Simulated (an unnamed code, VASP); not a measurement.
Two plane-wave programs on TaN

INCAR

```
PREC     = Accurate       # precision mode
ENCUT    = 520            # plane-wave cutoff, eV
EDIFF    = 1E-7           # SCF threshold, eV
ISMEAR   = 0              # smearing method
SIGMA    = 0.1            # smearing width, eV
LREAL    = F              # projectors in reciprocal space
LASPH    = T              # aspherical terms in the spheres
NELM     = 80             # most SCF steps
ALGO     = Normal         # electronic algorithm
ISIF     = 2              # what is computed and relaxed
LWAVE    = F              # write WAVECAR
LCHARG   = F              # write CHGCAR
GGA      = PS             # functional
NBANDS   = 24             # bands
```

Contents of KPOINTS:

```
regular mesh
0
Gamma
  16 16 12
```

The input POSCAR:

```
TaN
1.0
    2.1878447014      2.1878447014      0.0000000000
   -2.1878447014      2.1878447014      0.0000000000
    0.0000000000      0.0000000000      4.5725954259
Ta N
2 2
Direct
    0.5000000000      0.5000000000      0.0000000000
    0.0000000000      0.0000000000      0.5000000000
    0.0000000000      0.0000000000      0.0000000000
    0.5000000000      0.5000000000      0.5000000000
```

Input for the unnamed code:

```yaml
crystal:
  lattice:
    - [2.1878447014, 2.1878447014, 0.0]
    - [-2.1878447014, 2.1878447014, 0.0]
    - [0.0, 0.0, 4.5725954259]
  atoms:
    - { symbol: Ta, position: [0.5, 0.5, 0.0] }
    - { symbol: Ta, position: [0.0, 0.0, 0.5] }
    - { symbol: "N", position: [0.0, 0.0, 0.0] }
    - { symbol: "N", position: [0.5, 0.5, 0.5] }
basis:
  ecutwfc: 420
kpoints:
  mp_grid: { grid: [16, 16, 12] }
hamiltonian:
  xc: pbesol
scf:
  occupations: { method: gaussian, width: 0.1 }
output:
  forces: true
  stress: true
  eigenvalues: true
```

Change from the starting cell: strain along c alone, the other axes held, atoms relaxed: +4.5 %.

Alike in both runs: task single point; functional PBEsol; k mesh 16 × 16 × 12; occupations gaussian, width 0.1 eV; no spin polarisation.

|  | VASP | unnamed code |
| --- | --- | --- |
| version | VASP 6.6.1 | unnamed code |
| potentials or method | VASP PAW PBE potentials, release 64 (Ta_pv, N) | scalar-relativistic, plane waves, PAW |
| plane-wave cutoff (eV) | 520 | 420 |
| valence electrons in the cell | 32 | 36 |

|  | VASP | unnamed code | unnamed code less VASP |
| --- | --- | --- | --- |
| gap on the k mesh at the Fermi level (eV) | none | none | - |
| pressure (GPa) | -11.9 | -12.7 | -0.79 |
| traceless stress, the component that is largest in VASP (GPa) | -11.58 | -11.47 | +0.108 |

VASP's potentials were made for PBE, not for PBEsol. A gap of «none» marks a metal or a gap that the smearing closes. With one functional, cell and mesh, what is left measures potentials, basis and numerics. VASP's potentials hold 32 valence electrons a cell and the unnamed code's 36, so a difference there can come from the potentials and not from the codes.

Neither program's run includes spin-orbit coupling.

Time and hardware:

|  | unnamed code | VASP |
| --- | --- | --- |
| wall time | 9.5 s | not given |
| run on | 1 thread | 1 core |
| processor | Intel Xeon 6975P-C (Granite Rapids) | AMD EPYC 9R45 (Zen 5) |
| launch command | `dft run input.yaml --threads 1 --pin off --max-ram 2560MiB --backend cpu --events-out ev --progress --plain --runs-dir out` | `mpirun -np 1 vasp_std > vasp.out` |

Each run was timed once on a host shared with other jobs, which can slow it. A run may also have computed things that aren't shown. The unnamed code was a development build. These times show the scale of the cost.
